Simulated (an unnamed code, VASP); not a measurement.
**One calculation of Ru, two programs**

The input INCAR:

```
SYSTEM = Ru
PREC = Accurate
ENCUT = 520
EDIFF = 1E-6
ISMEAR = 0
SIGMA = 0.15
LREAL = .False.
LASPH = .True.
NELM = 100
ALGO = Fast
ISIF = 2
LWAVE = .False.
LCHARG = .False.
GGA = CA
NBANDS = 21
```

KPOINTS

```
Automatic mesh
0
Gamma
  21 21 10
  0 0 0
```

Contents of POSCAR:

```
Ru
1.0
    2.6740588025      0.0000000000      0.0000000000
   -1.3370294013      2.3158028542      0.0000000000
    0.0000000000      0.0000000000      4.2267610266
Ru
2
Direct
    0.3434162296      0.6868324592      0.2500000000
    0.6565837704      0.3131675408      0.7500000000
```

Input for the unnamed code:

```yaml
crystal:
  lattice:
    - [2.6740588025, 0.0, 0.0]
    - [-1.3370294013, 2.3158028542, 0.0]
    - [0.0, 0.0, 4.2267610266]
  atoms:
    - { symbol: Ru, position: [0.3434162296, 0.6868324592, 0.25] }
    - { symbol: Ru, position: [0.6565837704, 0.3131675408, 0.75] }
basis:
  ecutwfc: 420
kpoints:
  mp_grid: { grid: [21, 21, 10] }
hamiltonian:
  xc: lda
  pseudopotentials: { kind: paw, paw: { folder: soft_1 } }
scf:
  occupations: { method: gaussian, width: 0.15 }
output:
  forces: true
  stress: true
  eigenvalues: true
```

Change from the starting cell: mode 4 frozen in at +0.000 Å and mode 5 at +0.047 Å (largest displacements).

Alike in both runs: task single point; functional LDA; k mesh 21 × 21 × 10; occupations gaussian, width 0.15 eV; no spin polarisation.

```csv
,VASP,unnamed code
version,VASP 6.6.1,unnamed code
potentials or method,"VASP PAW LDA potentials, release 64 (Ru_pv)","scalar-relativistic, plane waves, PAW"
plane-wave cutoff (eV),520,420
valence electrons in the cell,28,32
```

```tsv
	VASP	unnamed code	unnamed code less VASP
gap on the k mesh at the Fermi level (eV)	none	none	-
pressure (GPa)	1.5	0.6	-0.94
traceless stress, the component that is largest in VASP (GPa)	-2.02	-1.93	+0.091
rms of the force components (eV/Å)	0.408	0.406	-0.0023
```

The unnamed code warns that its potentials were made for another functional, while VASP's fit it. LDA's correlation is that of Perdew and Zunger in VASP and of Perdew and Wang (1992) in the unnamed code. Atom by atom the forces differ by 0.002 eV/Å (rms over components). A gap of «none» marks a metal or a gap that the smearing closes. VASP's potentials hold 28 valence electrons a cell and the unnamed code's 32, so a difference there can come from the potentials and not from the codes.

Time and hardware:

- unnamed code: 30 s of wall time on 1 thread of an Arm Neoverse N1, started by `dft run input.yaml --threads 1 --pin off --max-ram 2048MiB --backend cpu --events-out ev --progress --plain --runs-dir out`.

Each time is that of a single run on a host shared with other jobs, which can slow it. A time includes anything else that the run computed. The unnamed code was a development build. These times show the scale of the cost.
